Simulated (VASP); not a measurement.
# Si (P6_3/mmc) in VASP: single point with r2SCAN

Aim: the single point of Si with r2SCAN.

Program: VASP 6.6.1. These are calculated values, not measurements. Logs are shortened: lines on timing, memory, paths and dates and some standing lists are left out, and cuts for length are marked.

## (1) The cell of the first run

It takes space group P6_3/mmc (No. 194, hexagonal). Conventional cell: a = 2.639 Å, b = 2.639 Å, c = 4.553 Å, α = 90.00°, β = 90.00°, γ = 120.00°. Si (site symmetry -6m2) has 12 Si at 2.64 to 2.74 Å within 3.5 Å.

This isn't the form of Si at room conditions, which is diamond.

## (2) Single point, r2SCAN

POSCAR reads:

```
Si
1.0
    1.3195974358     -2.2856098043      4.5531575356
    1.3195974358     -2.2856098043     -4.5531575356
    2.6391948715      4.5712196085      0.0000000000
Si
8
Direct
    0.4583333333      0.2083333333      0.1666666667
    0.9583333333      0.7083333333      0.1666666667
    0.4583333333      0.2083333333      0.6666666667
    0.9583333333      0.7083333333      0.6666666667
    0.0416666667      0.2916666667      0.3333333333
    0.5416666667      0.7916666667      0.3333333333
    0.0416666667      0.2916666667      0.8333333333
    0.5416666667      0.7916666667      0.8333333333
```

INCAR.step1 reads:

```
SYSTEM = Si
PREC = Accurate
ENCUT = 520
ISMEAR = 0
SIGMA = 0.15
LREAL = .FALSE.
LASPH = .TRUE.
NELM = 60
NBANDS = 26
GGA = PE
ALGO = Normal
EDIFF = 1E-4
LWAVE = .TRUE.
LCHARG = .FALSE.
```

INCAR.step2 reads:

```
SYSTEM = Si
PREC = Accurate
ENCUT = 520
EDIFF = 1E-6
ISMEAR = 0
SIGMA = 0.15
LREAL = .FALSE.
LASPH = .TRUE.
NELM = 60
ALGO = Normal
ISIF = 2
LWAVE = .FALSE.
LCHARG = .FALSE.
METAGGA = R2SCAN
LMIXTAU = .TRUE.
NBANDS = 26
ISTART = 1
```

KPOINTS reads:

```
Automatic mesh
0
G
  8 8 8
  0 0 0
```

Potentials or basis: VASP PAW PBE potentials, release 64 (Si).

On the command line:

```sh
$ cat potpaw_PBE.64/Si/POTCAR > POTCAR
$ cp INCAR.step1 INCAR
$ mpirun -np 1 vasp_std > vasp.out
$ cp INCAR.step2 INCAR
$ mpirun -np 1 vasp_std > vasp.out
```

OUTCAR:

```text
SYSTEM = Si
   PREC = Accurate
   ENCUT = 520
   EDIFF = 1E-6
   ISMEAR = 0
   LREAL = .FALSE.
   LASPH = .TRUE.
   NELM = 60
   ISIF = 2
   METAGGA = R2SCAN
   ISTART = 1

 ion  position               nearest neighbor table
   1  0.458  0.208  0.167-   3 2.64   3 2.64   4 2.64   4 2.64   2 2.64   2 2.64   6 2.74   5 2.74
                             8 2.74   7 2.74   5 2.74   6 2.74
   2  0.958  0.708  0.167-   4 2.64   4 2.64   3 2.64   3 2.64   1 2.64   1 2.64   6 2.74   5 2.74
                             8 2.74   7 2.74   6 2.74   5 2.74
   3  0.458  0.208  0.667-   1 2.64   1 2.64   2 2.64   2 2.64   4 2.64   4 2.64   8 2.74   7 2.74
                             6 2.74   5 2.74   7 2.74   8 2.74
   4  0.958  0.708  0.667-   2 2.64   2 2.64   1 2.64   1 2.64   3 2.64   3 2.64   8 2.74   7 2.74
                             6 2.74   5 2.74   8 2.74   7 2.74
   5  0.042  0.292  0.333-   7 2.64   7 2.64   8 2.64   8 2.64   6 2.64   6 2.64   1 2.74   2 2.74
                             3 2.74   4 2.74   2 2.74   1 2.74
   6  0.542  0.792  0.333-   8 2.64   8 2.64   7 2.64   7 2.64   5 2.64   5 2.64   1 2.74   2 2.74
                             3 2.74   4 2.74   1 2.74   2 2.74
   7  0.042  0.292  0.833-   5 2.64   5 2.64   6 2.64   6 2.64   8 2.64   8 2.64   3 2.74   4 2.74
                             1 2.74   2 2.74   4 2.74   3 2.74
   8  0.542  0.792  0.833-   6 2.64   6 2.64   5 2.64   5 2.64   7 2.64   7 2.64   3 2.74   4 2.74
                             1 2.74   2 2.74   3 2.74   4 2.74

  LATTYP: Found a face centered orthorhombic cell.
 ALAT       =     5.2783897431
 B/A-ratio  =     1.7252070261
 C/A-ratio  =     1.7320508075

  Lattice vectors:

 A1 = (   3.9587923073,   2.2856098042,  -4.5531575356)
 A2 = (   5.2783897431,  -0.0000000001,   0.0000000000)
 A3 = (   1.3195974358,  -2.2856098043,  -4.5531575356)

Analysis of symmetry for initial positions (statically):
=====================================================================
 Subroutine PRICEL returns following result:

  LATTYP: Found a hexagonal cell.
 ALAT       =     2.6391948715
 C/A-ratio  =     1.7252070261

  Lattice vectors:

 A1 = (  -1.3195974357,  -2.2856098042,   0.0000000000)
 A2 = (  -1.3195974358,   2.2856098043,   0.0000000000)
 A3 = (   0.0000000000,   0.0000000000,  -4.5531575356)

   4 primitive cells build up your supercell.

 Routine SETGRP: Setting up the symmetry group for a
 face centered orthorhombic supercell.

 Subroutine GETGRP returns: Found  8 space group operations
 (whereof  4 operations were pure point group operations)
 out of a pool of  8 trial point group operations.

The static configuration has the point symmetry C_2h.
 The point group associated with its full space group is D_2h.

Analysis of symmetry for dynamics (positions and initial velocities):
=====================================================================
 Subroutine PRICEL returns following result:

  LATTYP: Found a hexagonal cell.
 ALAT       =     2.6391948715
 C/A-ratio  =     1.7252070261

  Lattice vectors:

 A1 = (  -1.3195974357,  -2.2856098042,   0.0000000000)
 A2 = (  -1.3195974358,   2.2856098043,   0.0000000000)
 A3 = (   0.0000000000,   0.0000000000,  -4.5531575356)

   4 primitive cells build up your supercell.

 Routine SETGRP: Setting up the symmetry group for a
 face centered orthorhombic supercell.

 Subroutine GETGRP returns: Found  8 space group operations
 (whereof  4 operations were pure point group operations)
 out of a pool of  8 trial point group operations.

The dynamic configuration has the point symmetry C_2h.
 The point group associated with its full space group is D_2h.

 Subroutine INISYM returns: Found  8 space group operations
 (whereof  4 operations are pure point group operations),
 and found     4 'primitive' translations

----------------------------------------------------------------------------------------

                                     Primitive cell

  volume of cell :      27.4654

  direct lattice vectors                    reciprocal lattice vectors
    -1.319597436 -2.285609804  0.000000000    -0.378903434 -0.218760000 -0.000000000
    -1.319597436  2.285609804  0.000000000    -0.378903434  0.218760000 -0.000000000
     0.000000000  0.000000000 -4.553157536     0.000000000  0.000000000 -0.219627806

  length of vectors
     2.639194871  2.639194872  4.553157536     0.437519999  0.437519999  0.219627806

  position of ions in fractional coordinates (direct lattice)
     0.666666667  0.333333333  0.750000000
     0.333333333  0.666666667  0.250000000

  ion indices of the primitive-cell ions
   primitive index   ion index
                 1           1
                 2           5

----------------------------------------------------------------------------------------

 KPOINTS: Automatic mesh

Automatic generation of k-mesh.
 Grid dimensions read from file:
 generate k-points for:    8    8    8

 Generating k-lattice:

  Cartesian coordinates                     Fractional coordinates (reciprocal lattice)
     0.023681465 -0.013672500  0.013726738     0.125000000 -0.000000000  0.000000000
     0.023681465 -0.013672500 -0.013726738    -0.000000000  0.125000000  0.000000000
     0.023681465  0.013672500  0.000000000     0.000000000  0.000000000  0.125000000

  Length of vectors
     0.030596934  0.030596934  0.027345000

  Shift w.r.t. Gamma in fractional coordinates (k-lattice)
     0.000000000  0.000000000  0.000000000

 Subroutine IBZKPT returns following result:
 ===========================================

 Found     95 irreducible k-points:

 Following reciprocal coordinates:
            Coordinates               Weight
  0.000000  0.000000  0.000000      1.000000
  0.125000 -0.000000  0.000000      8.000000
  0.250000 -0.000000  0.000000      8.000000
  0.375000  0.000000  0.000000      8.000000
  0.500000 -0.000000  0.000000      4.000000
  0.125000  0.125000  0.000000      4.000000
[... 16 lines left out ...]
  0.125000 -0.000000  0.125000      8.000000
  0.250000 -0.000000  0.125000      8.000000
 [... further k-points ...]
   k-points           NKPTS =     95   k-points in BZ     NKDIM =     95   number of bands    NBANDS=     26
   number of dos      NEDOS =    301   number of ions     NIONS =      8
   total plane-waves  NPLWV =  64000
   dimension x,y,z NGX =    40 NGY =   40 NGZ =   40
   dimension x,y,z NGXF=    80 NGYF=   80 NGZF=   80
   ions per type =               8
   NGX,Y,Z   is equivalent  to a cutoff of  12.64, 12.64, 12.60 a.u.
   NGXF,Y,Z  is equivalent  to a cutoff of  25.27, 25.27, 25.20 a.u.
 SYSTEM =  Si
   PREC   = accura    normal or accurate (medium, high low for compatibility)
   ISTART =      1    job   : 0-new  1-cont  2-samecut
   ICHARG =      0    charge: 1-file 2-atom 10-const
   ISPIN  =      1    spin polarized calculation?
   LNONCOLLINEAR =      F non collinear calculations
   LSORBIT =      F    spin-orbit coupling
   LASPH  =      T    aspherical Exc in radial PAW
   ENCUT  =  520.0 eV  38.22 Ry    6.18 a.u.   9.79  9.79  9.81*2*pi/ulx,y,z
   NELM   =     60;   NELMIN=  2; NELMDL=  0     # of ELM steps
   EDIFF  = 0.1E-05   stopping-criterion for ELM
   LREAL  =      F    real-space projection
   EDIFFG = 0.1E-04   stopping-criterion for IOM
   NSW    =      0    number of steps for IOM
   IBRION =     -1    ionic relax: 0-MD 1-quasi-New 2-CG
   NFREE  =      0    steps in history (QN), initial steepest desc. (CG)
   ISIF   =      2    stress and relaxation
   ISYM   =      2    0-nonsym 1-usesym 2-fastsym
   POTIM  = 0.5000    time-step for ionic-motion
   TEBEG  =    0.0;   TEEND  =   0.0 temperature during run
   PSTRESS=    0.0 pullay stress
   NELECT =      32.0000    total number of electrons
   NUPDOWN=      -1.0000    fix difference up-down
   EMIN   =  10.00;   EMAX   =-10.00  energy-range for DOS
   EFERMI =   0.00;   METHOD = LEGACY
   ISMEAR =     0;   SIGMA  =   0.15  broadening in eV -4-tet -1-fermi 0-gaus
   EFERMI_NEDOS =   21; number of points for ismear=-14 and -15
   IALGO  =     38    algorithm
   IMIX   =      4    mixing-type and parameters
     AMIX     =   0.40;   BMIX     =  1.00
     AMIX_MAG =   1.60;   BMIX_MAG =  1.00
  volume/ion in A,a.u.               =      13.73        92.67
  Fermi-wavevector in a.u.,A,eV,Ry     =   1.085199  2.050729 16.022997  1.177657
  Thomas-Fermi vector in A             =   2.221307
   LORBIT       =      0    0 simple, 1 ext, 2 COOP (PROOUT), +10 PAW based schemes
   METAGGA = R2SCAN    functional components
   LHFCALC =     F    Hartree Fock is set to
   AEXX    =    0.0000 exact exchange contribution
   IVDW    =     0    specifies the selected vdW correction
   LEPSILON=     F    determine dielectric tensor
   LRPA    =     F    only Hartree local field effects (RPA)
 non-spin polarized calculation
 Gauss-broadening in eV      SIGMA  =   0.15
  energy-cutoff  :      520.00
  volume of cell :      109.86
 maximum number of plane-waves:      2978
   NGX = 19   NGY = 19   NGZ = 19

 number of electron      32.0000000 magnetization

 Free energy of the ion-electron system (eV)
  ---------------------------------------------------
  ext. energy  EPLUGINS =         0.00000000
  ---------------------------------------------------
  free energy    TOTEN  =       -64.61090269 eV

  energy without entropy =      -64.58286810  energy(sigma->0) =      -64.59688540

 E-fermi :  10.9237     XC(G=0): -12.1967

 val. band max:       10.9137717444   @ k =  -0.1250   0.2500   0.3750
 cond. band min:      10.9521644124   @ k =   0.5000   0.5000   0.2500
 fundamental gap:      0.0383926680
 Fermi energy:        10.9236651744

 k-point     1 :       0.0000    0.0000    0.0000
  band No.  band energies     occupation
      1      -4.9724      2.00000
      2       1.9024      2.00000
      3       2.0626      2.00000
      4       2.5378      2.00000
      5       2.8308      2.00000
      6       3.7553      2.00000
[... 18 lines left out ...]
     25      17.0731      0.00000
     26      17.0731      0.00000
[... 644 lines left out ...]
      4       1.4006      2.00000
      5       1.4134      2.00000
      6       3.1602      2.00000
[... 18 lines left out ...]
     25      16.8508      0.00000
     26      16.9138      0.00000

 [... further k-points ...]

------------------------ aborting loop because EDIFF is reached ----------------------------------------

  FORCE on cell =-STRESS in cart. coord.  units (eV):
  Direction    XX          YY          ZZ          XY          YZ          ZX
  --------------------------------------------------------------------------------------
  -------------------------------------------------------------------------------------
  Total        0.0063434      0.0429123      0.0873703     -0.0316696      0.0000000      0.0000000
  in kB        0.0925098      0.6258150      1.2741719     -0.4618559      0.0000000      0.0000000
  external PRESSURE =       0.6641656 kB  Pullay stress =       0.0000000 kB

 VOLUME and BASIS-vectors are now :
 -----------------------------------------------------------------------------
  energy-cutoff  :      520.00
  volume of cell :      109.86
      direct lattice vectors                 reciprocal lattice vectors
     1.319597436 -2.285609804  4.553157536     0.189451717 -0.109380000  0.109813903
     1.319597436 -2.285609804 -4.553157536     0.189451717 -0.109380000 -0.109813903
     2.639194871  4.571219608  0.000000000     0.189451717  0.109380000  0.000000000

 POSITION                                       TOTAL-FORCE (eV/Angst)
 -----------------------------------------------------------------------------------
      1.31960     -0.76187      1.13829         0.006112      0.003529      0.000000
      2.63919     -3.04748      1.13829         0.006112      0.003529      0.000000
      2.63919      1.52374      1.13829         0.006112      0.003529      0.000000
      3.95879     -0.76187      1.13829         0.006112      0.003529      0.000000
      1.31960      0.76187     -1.13829        -0.006112     -0.003529      0.000000
      2.63919     -1.52374     -1.13829        -0.006112     -0.003529      0.000000
      2.63919      3.04748     -1.13829        -0.006112     -0.003529      0.000000
      3.95879      0.76187     -1.13829        -0.006112     -0.003529      0.000000
 -----------------------------------------------------------------------------------
    total drift:                               -0.000000      0.000000     -0.000000

  FREE ENERGIE OF THE ION-ELECTRON SYSTEM (eV)
  ---------------------------------------------------
  free  energy   TOTEN  =       -64.6109026930 eV

  energy  without entropy=      -64.5828681031  energy(sigma->0) =      -64.59688540
```

It took 13 min on 1 thread of Intel Xeon 8481C, shared host; peak memory 0.36 GiB.

Results:

```
Free energy            : -64.6109 eV
Pressure               : 0.1 GPa
Largest force          : 0.007 eV/Å
Band gap on the k mesh : zero (bands 16 and 17 overlap by 3.41 eV)
```

Forces in eV/Å, atoms in the order of the input:
```
Si   0.006  0.004  0.000
Si   0.006  0.004  0.000
Si   0.006  0.004  0.000
Si   0.006  0.004  0.000
Si  -0.006 -0.004  0.000
Si  -0.006 -0.004  0.000
Si  -0.006 -0.004  0.000
Si  -0.006 -0.004  0.000
```

Stress tensor (GPa, compression positive):
```
 0.01 -0.05  0.00
-0.05  0.06  0.00
 0.00  0.00  0.13
```

Caveat: the PAW data sets were made with another functional, which shifts forces and pressure a little.

The gap in the log of VASP goes by the Fermi energy; the results here count the filled bands.